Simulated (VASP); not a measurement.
# As (R-3m) in VASP: notebook

The runs below take As through single point, relaxation of cell and atoms, with PBE, LDA, r2SCAN+rVV10, r2SCAN, PBE+D4.

Everything below comes from runs of VASP 6.6.1. Logs are shortened: lines on timing, memory, paths and dates and some standing lists are left out, and cuts for length are marked.

**1. The cell of the first run**

It takes space group R-3m (No. 166, trigonal). The conventional cell has a = 3.763 Å, b = 3.763 Å, c = 10.684 Å, α = 90.00°, β = 90.00°, γ = 120.00°. As (site symmetry 3m) has 6 As at 2.52 to 3.16 Å within 3.3 Å.

**2. Single point, PBE**

The input, INCAR:

```
  PREC = Accurate
  ENCUT = 520
  EDIFF = 1E-6
  ISMEAR = -1
  SIGMA = 0.02
  LREAL = False
  LASPH = True
  NELM = 100
  ALGO = Normal
  ISIF = 2
  LWAVE = False
  LCHARG = False
  GGA = PE
  NBANDS = 12
```

The input, KPOINTS:

```
Automatic mesh
0
Gamma
  8 8 8
```

The input, POSCAR:

```
As
1.0
    1.8815830591      1.0863324857      3.5613725952
   -1.8815830591      1.0863324857      3.5613725952
    0.0000000000     -2.1726649714      3.5613725952
As
2
Direct
    0.7738769962      0.7738769962      0.7738769962
    0.2261230038      0.2261230038      0.2261230038
```

Potentials or basis: VASP PAW PBE potentials, release 64 (As).

On the command line:

```bash
cat potpaw_PBE.64/As/POTCAR > POTCAR
mpirun -np 1 vasp_std > vasp.out
```

OUTCAR:

```text
PREC = Accurate
   ENCUT = 520
   EDIFF = 1E-6
   ISMEAR = -1
   LREAL = False
   LASPH = True
   NELM = 100
   ISIF = 2
   GGA = PE

 ion  position               nearest neighbor table
   1  0.774  0.774  0.774-   2 2.52   2 2.52   2 2.52
   2  0.226  0.226  0.226-   1 2.52   1 2.52   1 2.52

  LATTYP: Found a trigonal (rhomboedric) cell.
 ALAT       =     4.1717919219
 COS(alpha) =     0.5931526360

  Lattice vectors:

 A1 = (   1.8815830591,   1.0863324857,   3.5613725952)
 A2 = (  -1.8815830591,   1.0863324857,   3.5613725952)
 A3 = (   0.0000000000,  -2.1726649714,   3.5613725952)

Analysis of symmetry for initial positions (statically):
=====================================================================
 Subroutine PRICEL returns:
 Original cell was already a primitive cell.

 Routine SETGRP: Setting up the symmetry group for a
 trigonal (rhombohedral) supercell.

 Subroutine GETGRP returns: Found 12 space group operations
 (whereof 12 operations were pure point group operations)
 out of a pool of 12 trial point group operations.

The static configuration has the point symmetry D_3d.

Analysis of symmetry for dynamics (positions and initial velocities):
=====================================================================
 Subroutine PRICEL returns:
 Original cell was already a primitive cell.

 Routine SETGRP: Setting up the symmetry group for a
 trigonal (rhombohedral) supercell.

 Subroutine GETGRP returns: Found 12 space group operations
 (whereof 12 operations were pure point group operations)
 out of a pool of 12 trial point group operations.

The dynamic configuration has the point symmetry D_3d.

 Subroutine INISYM returns: Found 12 space group operations
 (whereof 12 operations are pure point group operations),
 and found     1 'primitive' translations

----------------------------------------------------------------------------------------

                                     Primitive cell

  volume of cell :      43.6772

  direct lattice vectors                    reciprocal lattice vectors
     1.881583059  1.086332486  3.561372595     0.265733685  0.153421415  0.093596872
    -1.881583059  1.086332486  3.561372595    -0.265733685  0.153421415  0.093596872
     0.000000000 -2.172664971  3.561372595     0.000000000 -0.306842829  0.093596872

  length of vectors
     4.171791922  4.171791922  4.171791922     0.320800399  0.320800399  0.320800399

  position of ions in fractional coordinates (direct lattice)
     0.773876996  0.773876996  0.773876996
     0.226123004  0.226123004  0.226123004

  ion indices of the primitive-cell ions
   primitive index   ion index
                 1           1
                 2           2

----------------------------------------------------------------------------------------

 KPOINTS: Automatic mesh

Automatic generation of k-mesh.
 Grid dimensions read from file:
 generate k-points for:    8    8    8

 Generating k-lattice:

  Cartesian coordinates                     Fractional coordinates (reciprocal lattice)
     0.033216711  0.019177677  0.011699609     0.125000000  0.000000000 -0.000000000
    -0.033216711  0.019177677  0.011699609     0.000000000  0.125000000 -0.000000000
     0.000000000 -0.038355354  0.011699609    -0.000000000 -0.000000000  0.125000000

  Length of vectors
     0.040100050  0.040100050  0.040100050

  Shift w.r.t. Gamma in fractional coordinates (k-lattice)
     0.000000000  0.000000000  0.000000000

 Subroutine IBZKPT returns following result:
 ===========================================

 Found     65 irreducible k-points:

 Following reciprocal coordinates:
            Coordinates               Weight
  0.000000  0.000000  0.000000      1.000000
  0.125000  0.000000  0.000000      6.000000
  0.250000  0.000000  0.000000      6.000000
  0.375000  0.000000  0.000000      6.000000
  0.500000  0.000000  0.000000      3.000000
  0.125000  0.125000  0.000000      6.000000
[... 16 lines left out ...]
  0.250000  0.125000  0.125000      6.000000
  0.375000  0.125000  0.125000      6.000000
 [... further k-points ...]
   k-points           NKPTS =     65   k-points in BZ     NKDIM =     65   number of bands    NBANDS=     12
   number of dos      NEDOS =    301   number of ions     NIONS =      2
   total plane-waves  NPLWV =  32768
   dimension x,y,z NGX =    32 NGY =   32 NGZ =   32
   dimension x,y,z NGXF=    64 NGYF=   64 NGZF=   64
   ions per type =               2
   NGX,Y,Z   is equivalent  to a cutoff of  12.75, 12.75, 12.75 a.u.
   NGXF,Y,Z  is equivalent  to a cutoff of  25.50, 25.50, 25.50 a.u.
 SYSTEM =  unknown system
   PREC   = accura    normal or accurate (medium, high low for compatibility)
   ISTART =      0    job   : 0-new  1-cont  2-samecut
   ICHARG =      2    charge: 1-file 2-atom 10-const
   ISPIN  =      1    spin polarized calculation?
   LNONCOLLINEAR =      F non collinear calculations
   LSORBIT =      F    spin-orbit coupling
   LASPH  =      T    aspherical Exc in radial PAW
   ENCUT  =  520.0 eV  38.22 Ry    6.18 a.u.   7.76  7.76  7.76*2*pi/ulx,y,z
   NELM   =    100;   NELMIN=  2; NELMDL= -5     # of ELM steps
   EDIFF  = 0.1E-05   stopping-criterion for ELM
   LREAL  =      F    real-space projection
   EDIFFG = 0.1E-04   stopping-criterion for IOM
   NSW    =      0    number of steps for IOM
   IBRION =     -1    ionic relax: 0-MD 1-quasi-New 2-CG
   NFREE  =      0    steps in history (QN), initial steepest desc. (CG)
   ISIF   =      2    stress and relaxation
   ISYM   =      2    0-nonsym 1-usesym 2-fastsym
   POTIM  = 0.5000    time-step for ionic-motion
   TEBEG  =    0.0;   TEEND  =   0.0 temperature during run
   PSTRESS=    0.0 pullay stress
   NELECT =      10.0000    total number of electrons
   NUPDOWN=      -1.0000    fix difference up-down
   EMIN   =  10.00;   EMAX   =-10.00  energy-range for DOS
   EFERMI =   0.00;   METHOD = LEGACY
   ISMEAR =    -1;   SIGMA  =   0.02  broadening in eV -4-tet -1-fermi 0-gaus
   EFERMI_NEDOS =   21; number of points for ismear=-14 and -15
   IALGO  =     38    algorithm
   IMIX   =      4    mixing-type and parameters
     AMIX     =   0.40;   BMIX     =  1.00
     AMIX_MAG =   1.60;   BMIX_MAG =  1.00
  volume/ion in A,a.u.               =      21.84       147.37
  Fermi-wavevector in a.u.,A,eV,Ry     =   1.001513  1.892585 13.647026  1.003028
  Thomas-Fermi vector in A             =   2.133940
   LORBIT       =      0    0 simple, 1 ext, 2 COOP (PROOUT), +10 PAW based schemes
   GGA     = PE    functional components
   LHFCALC =     F    Hartree Fock is set to
   AEXX    =    0.0000 exact exchange contribution
   IVDW    =     0    specifies the selected vdW correction
   LEPSILON=     F    determine dielectric tensor
   LRPA    =     F    only Hartree local field effects (RPA)
 non-spin polarized calculation
  energy-cutoff  :      520.00
  volume of cell :       43.68
 maximum number of plane-waves:      1189
   NGX = 15   NGY = 15   NGZ = 15

 number of electron      10.0000000 magnetization

 number of electron       9.9999999 magnetization

 Free energy of the ion-electron system (eV)
  ---------------------------------------------------
  ext. energy  EPLUGINS =         0.00000000
  ---------------------------------------------------
  free energy    TOTEN  =        -9.33820505 eV

  energy without entropy =       -9.33762530  energy(sigma->0) =       -9.33791517

 E-fermi :   5.5295     XC(G=0):  -9.9004

 val. band max:        5.3091788505   @ k =   0.3750   0.1250   0.1250
 cond. band min:       5.5473789723   @ k =   0.3750   0.2500   0.2500
 fundamental gap:      0.2382001218
 Fermi energy:         5.5294870297

 k-point     1 :       0.0000    0.0000    0.0000
  band No.  band energies     occupation
      1      -9.6421      2.00000
      2      -0.5917      2.00000
      3       2.7748      2.00000
      4       3.3560      2.00000
      5       3.3560      2.00000
      6       6.9175      0.00000
      7       8.1879      0.00000
      8       8.1879      0.00000
      9      12.2578      0.00000
     10      12.2578      0.00000
     11      12.7026      0.00000
     12      14.1129      0.00000

 k-point     2 :       0.1250    0.0000    0.0000
  band No.  band energies     occupation
      1      -9.4347      2.00000
      2      -1.2483      2.00000
      3       2.7838      2.00000
      4       3.1937      2.00000
      5       3.2774      2.00000
      6       7.2099      0.00000
      7       7.8549      0.00000
      8       8.0463      0.00000
      9      11.1963      0.00000
     10      11.9283      0.00000
     11      12.1460      0.00000
     12      15.2912      0.00000

 k-point     3 :       0.2500    0.0000    0.0000
  band No.  band energies     occupation
      1      -8.8213      2.00000
      2      -2.7828      2.00000
      3       2.4874      2.00000
      4       2.8613      2.00000
      5       3.7732      2.00000
      6       6.4763      0.00000
      7       7.2817      0.00000
      8       7.5238      0.00000
      9      11.4462      0.00000
     10      11.9890      0.00000
     11      13.0847      0.00000
     12      17.4079      0.00000

 k-point     4 :       0.3750    0.0000    0.0000
  band No.  band energies     occupation
      1      -7.8462      2.00000
      2      -4.5262      2.00000
      3       2.4254      2.00000
      4       2.5873      2.00000
      5       4.3639      2.00000
      6       5.5907      0.08948
      7       6.2184      0.00000
      8       6.9834      0.00000
      9      12.4376      0.00000
     10      14.0464      0.00000
     11      15.0932      0.00000
     12      16.6495      0.00000

 k-point     5 :       0.5000    0.0000    0.0000
  band No.  band energies     occupation
      1      -6.9536      2.00000
      2      -5.7049      2.00000
      3       2.4635      2.00000
      4       2.4864      2.00000
      5       4.9043      2.00000
      6       5.0158      2.00000
      7       5.6650      0.00228
      8       6.7730      0.00000
      9      14.1828      0.00000
     10      14.2026      0.00000
     11      16.7951      0.00000
     12      16.9866      0.00000
[... 228 lines left out ...]
      1      -6.9245      2.00000
      2      -4.4075      2.00000
      3      -0.5612      2.00000
      4       1.1577      2.00000
      5       1.2812      2.00000
      6       6.8033      0.00000
      7      10.6609      0.00000
      8      12.1480      0.00000
      9      12.4085      0.00000
     10      15.8419      0.00000
     11      17.1086      0.00000
     12      17.1459      0.00000

 k-point    22 :       0.1250    0.1250    0.1250
  band No.  band energies     occupation
      1      -9.5142      2.00000
      2      -1.4127      2.00000
      3       3.3776      2.00000
      4       3.3776      2.00000
      5       3.4118      2.00000
      6       6.9858      0.00000
      7       7.8271      0.00000
      8       7.8271      0.00000
      9      12.0995      0.00000
     10      12.4442      0.00000
     11      12.4442      0.00000
     12      14.9179      0.00000

 k-point    23 :       0.2500    0.1250    0.1250
  band No.  band energies     occupation
      1      -9.2263      2.00000
      2      -2.1175      2.00000
      3       2.0195      2.00000
      4       3.4466      2.00000
      5       4.5456      2.00000
      6       6.6316      0.00000
      7       7.1850      0.00000
      8       8.4336      0.00000
      9      11.6510      0.00000
     10      12.2253      0.00000
     11      12.7825      0.00000
     12      14.7497      0.00000

 k-point    24 :       0.3750    0.1250    0.1250
  band No.  band energies     occupation
      1      -8.5441      2.00000
      2      -3.3322      2.00000
      3       1.1284      2.00000
      4       3.0558      2.00000
      5       5.3092      1.99997
      6       5.5620      0.32908
      7       6.9275      0.00000
      8       8.7321      0.00000
      9      11.6141      0.00000
     10      13.1193      0.00000
     11      13.5698      0.00000
     12      16.3724      0.00000

 [... further k-points ...]

------------------------ aborting loop because EDIFF is reached ----------------------------------------

  FORCE on cell =-STRESS in cart. coord.  units (eV):
  Direction    XX          YY          ZZ          XY          YZ          ZX
  --------------------------------------------------------------------------------------
  -------------------------------------------------------------------------------------
  Total        0.9200137      0.9200137      0.6330422     -0.0000000      0.0000000      0.0000000
  in kB       33.7481551     33.7481551     23.2214005     -0.0000000      0.0000000      0.0000000
  external PRESSURE =      30.2392369 kB  Pullay stress =       0.0000000 kB

 VOLUME and BASIS-vectors are now :
 -----------------------------------------------------------------------------
  energy-cutoff  :      520.00
  volume of cell :       43.68
      direct lattice vectors                 reciprocal lattice vectors
     1.881583059  1.086332486  3.561372595     0.265733685  0.153421415  0.093596872
    -1.881583059  1.086332486  3.561372595    -0.265733685  0.153421415  0.093596872
     0.000000000 -2.172664971  3.561372595     0.000000000 -0.306842829  0.093596872

 POSITION                                       TOTAL-FORCE (eV/Angst)
 -----------------------------------------------------------------------------------
      0.00000      0.00000      8.26819         0.000000     -0.000000     -0.321182
      0.00000      0.00000      2.41592         0.000000      0.000000      0.321182
 -----------------------------------------------------------------------------------
    total drift:                                0.000000     -0.000000      0.000000

  FREE ENERGIE OF THE ION-ELECTRON SYSTEM (eV)
  ---------------------------------------------------
  free  energy   TOTEN  =        -9.3382050466 eV

  energy  without entropy=       -9.3376253008  energy(sigma->0) =       -9.33791517
```

Wall time 36 s (1 thread of Intel Xeon Platinum 8488C (Sapphire Rapids), shared host); peak memory 0.17 GiB.

Results:

```yaml
Free_energy: -9.3382 eV
Pressure: 3.0 GPa
Largest_force: 0.321 eV/Å
Band_gap_on_the_k_mesh: zero (bands 5 and 6 overlap by 0.53 eV)
```

Forces in eV/Å, atoms in the order of the input:
```
As   0.000  0.000 -0.321
As   0.000  0.000  0.321
```

Caveat: the cell stands under pressure.

**3. Single point, LDA**

The input, INCAR:

```
ALGO = Normal
EDIFF = 1E-7
ENCUT = 520
ISIF = 2
ISMEAR = -1
LASPH = T
LCHARG = F
LREAL = F
LWAVE = F
NBANDS = 12
NELM = 100
PREC = Accurate
SIGMA = 0.02
```

The input, KPOINTS:

```
k-points
0
Gamma
  8 8 8
```

POSCAR is that of step 2.

Potentials or basis: VASP PAW LDA potentials, release 64 (As).

On the command line:

```bash
cat potpaw_LDA.64/As/POTCAR > POTCAR
mpirun -np 1 vasp_std > vasp.out
```

It took 32 s on 1 thread of Intel Xeon Platinum 8488C (Sapphire Rapids), shared host; peak memory 0.16 GiB.

The run converged. Its results:

```
Free energy            : -10.7625 eV
Pressure               : -1.8 GPa
Largest force          : 0.165 eV/Å
Band gap on the k mesh : zero (bands 5 and 6 overlap by 0.53 eV)
```

Forces in eV/Å, atoms in the order of the input:
```
As   0.000  0.000 -0.165
As   0.000  0.000  0.165
```

Stress tensor (GPa, compression positive):
```
-1.49  0.00  0.00
 0.00 -1.49  0.00
 0.00  0.00 -2.55
```

Levels at points of the mesh, in eV from the Fermi level:
```tsv
k point	band 1	band 2	band 3	band 4	band 5	band 6	band 7	band 8	band 9	band 10
(0.00, 0.00, 0.00)	-15.12	-6.14	-2.70	-2.10	-2.10	1.41	2.69	2.69	6.79	6.79
(0.50, 0.00, 0.00)	-12.44	-11.20	-3.00	-2.97	-0.58	-0.52	0.15	1.27	8.60	8.74
(0.50, 0.50, 0.00)	-12.41	-9.90	-6.05	-4.31	-4.18	1.30	5.13	6.60	6.85	10.41
(0.50, 0.50, 0.50)	-13.92	-10.09	-1.85	-1.85	-0.81	0.68	0.68	1.68	7.69	10.21
```

**4. Single point, r2SCAN+rVV10**

POSCAR is that of step 3.

The input, INCAR.step1:

```
PREC = Accurate
ENCUT = 520
ISMEAR = -1
SIGMA = 0.02
LREAL = False
LASPH = True
NELM = 80
NBANDS = 12
GGA = PE
ALGO = Normal
EDIFF = 1E-4
LWAVE = True
LCHARG = False
```

The input, INCAR.step2:

```
PREC = Accurate
ENCUT = 520
EDIFF = 1E-6
ISMEAR = -1
SIGMA = 0.02
LREAL = False
LASPH = True
NELM = 80
ALGO = Normal
ISIF = 2
LWAVE = False
LCHARG = True
METAGGA = R2SCAN
LMIXTAU = True
LUSE_VDW = True
IVDW_NL = 2
BPARAM = 11.95
CPARAM = 0.0093
LELF = True
LVHAR = True
NBANDS = 12
ISTART = 1
```

The input, KPOINTS:

```
regular mesh
0
Gamma
  8 8 8
```

Potentials or basis: VASP PAW PBE potentials, release 64 (As).

On the command line:

```bash
cat potpaw_PBE.64/As/POTCAR > POTCAR
cp INCAR.step1 INCAR
mpirun -np 1 vasp_std > vasp.out
cp INCAR.step2 INCAR
mpirun -np 1 vasp_std > vasp.out
```

It took 2.5 min on 1 thread of Intel Xeon Platinum 8488C (Sapphire Rapids), shared host; peak memory 0.32 GiB.

The run converged. Its results:

```yaml
Free_energy: -29.2028 eV
Pressure: 0.3 GPa
Largest_force: 0.050 eV/Å
Band_gap_on_the_k_mesh: zero (bands 5 and 6 overlap by 0.51 eV)
```

Forces on the atoms (eV/Å):
```
As   0.000  0.000 -0.050
As   0.000  0.000  0.050
```

Levels at points of the mesh, in eV from the Fermi level:
```csv
k point,band 3,band 4,band 5,band 6,band 7,band 8
"(0.00, 0.00, 0.00)",-3.06,-2.50,-2.50,1.39,2.64,2.64
"(0.50, 0.00, 0.00)",-3.40,-3.40,-0.80,-0.49,0.13,1.19
"(0.50, 0.50, 0.00)",-6.47,-4.73,-4.64,1.34,5.25,6.90
"(0.50, 0.50, 0.50)",-2.23,-2.23,-0.72,0.53,0.53,1.64
```

Caveat: the PAW data sets were made with another functional, which shifts forces and pressure a little.

**5. Single point, r2SCAN**

POSCAR is that of step 4.

The input, INCAR.step1:

```
ALGO     = Normal         # electronic algorithm
EDIFF    = 1E-4           # SCF threshold, eV
ENCUT    = 520            # plane-wave cutoff, eV
GGA      = PE             # functional
ISMEAR   = -1             # smearing method
LASPH    = True           # aspherical terms in the spheres
LCHARG   = False          # write CHGCAR
LREAL    = False          # projectors in reciprocal space
LWAVE    = True           # write WAVECAR
NBANDS   = 12             # bands
NELM     = 60             # most SCF steps
PREC     = Accurate       # precision mode
SIGMA    = 0.02           # smearing width, eV
```

The input, INCAR.step2:

```
ALGO     = Normal         # electronic algorithm
EDIFF    = 1E-6           # SCF threshold, eV
ENCUT    = 520            # plane-wave cutoff, eV
ISIF     = 2              # what is computed and relaxed
ISMEAR   = -1             # smearing method
ISTART   = 1            
LASPH    = True           # aspherical terms in the spheres
LCHARG   = False          # write CHGCAR
LMIXTAU  = True         
LREAL    = False          # projectors in reciprocal space
LWAVE    = False          # write WAVECAR
METAGGA  = R2SCAN         # meta-GGA
NBANDS   = 12             # bands
NELM     = 60             # most SCF steps
PREC     = Accurate       # precision mode
SIGMA    = 0.02           # smearing width, eV
```

The input, KPOINTS:

```
k-points
0
Gamma
  8 8 8
```

On the command line:

```bash
cat potpaw_PBE.64/As/POTCAR > POTCAR
cp INCAR.step1 INCAR
mpirun -np 1 vasp_std > vasp.out
cp INCAR.step2 INCAR
mpirun -np 1 vasp_std > vasp.out
```

Wall time 1.7 min (1 thread of Intel Xeon Platinum 8488C (Sapphire Rapids), shared host); peak memory 0.19 GiB.

It converged, with:

```yaml
Free_energy: -29.3941 eV
Pressure: 1.0 GPa
Largest_force: 0.011 eV/Å
Band_gap_on_the_k_mesh: zero (bands 5 and 6 overlap by 0.49 eV)
```

Forces in eV/Å, atoms in the order of the input:
```
As   0.000  0.000 -0.011
As   0.000  0.000  0.011
```

Stress tensor (GPa, compression positive):
```
0.96 0.00 0.00
0.00 0.96 0.00
0.00 0.00 1.06
```

Levels at points of the mesh, in eV from the Fermi level:
| k point | band 1 | band 2 | band 3 | band 4 | band 5 | band 6 | band 7 | band 8 | band 9 | band 10 |
| --- | --- | --- | --- | --- | --- | --- | --- | --- | --- | --- |
| (0.00, 0.00, 0.00) | -16.00 | -6.39 | -3.06 | -2.51 | -2.51 | 1.39 | 2.63 | 2.63 | 7.04 | 7.04 |
| (0.50, 0.00, 0.00) | -13.19 | -11.86 | -3.41 | -3.41 | -0.81 | -0.48 | 0.15 | 1.19 | 9.00 | 9.20 |
| (0.50, 0.50, 0.00) | -13.16 | -10.49 | -6.46 | -4.73 | -4.65 | 1.36 | 5.23 | 6.91 | 7.12 | 10.71 |
| (0.50, 0.50, 0.50) | -14.76 | -10.67 | -2.24 | -2.24 | -0.72 | 0.53 | 0.53 | 1.63 | 8.29 | 10.42 |

Caveat: the PAW data sets were made with another functional, which shifts forces and pressure a little.

[end of part 1 of 2]

The gap in the log of VASP goes by the Fermi energy; the results here count the filled bands.